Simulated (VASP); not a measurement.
Runs of VASP 6.6.1 on Fe. It takes space group Im-3m (No. 229, cubic). The conventional cell has a = 2.867 Å, b = 2.867 Å, c = 2.867 Å, α = 90.00°, β = 90.00°, γ = 90.00°. Within 3.3 Å of Fe (site symmetry m-3m) lie 14 Fe at 2.48 to 2.87 Å. 

```csv
fixed moment (μB),pressure (GPa),moment (μB)
0.5,-22.5,0.50
-,-7.1,(b)
2.0,-10.7,2.00
4.01,57.0,4.01
1.0,-19.5,1.00
2.51,(a),2.51
```

Alike in all rows: task single point; level PBE; potentials or basis VASP PAW PBE potentials, release 64 (Fe); spin collinear, ferromagnetic start; cell as given; k mesh 13 × 13 × 13; cutoff (eV) 600; smearing gaussian 0.05 eV.

Problem. Fill in the values left out.

Solution. (a) -0.7; (b) 2.21.

Caveats: the total moment is fixed, so each spin has its own Fermi level and the state may be an excited one (at least some runs); the cell stands under tension (at least some runs); the cell stands under pressure (at least some runs).

Time and hardware: 6 timed runs behind this (PBE single point) took 12 to 44 s of wall time each (median 29 s), on one MPI rank of Intel Xeon (Emerald Rapids) or Intel Xeon 8481C. Launch command: `mpirun -np 1 vasp_std > vasp.out`. The hosts were shared with other jobs, which can slow a run.
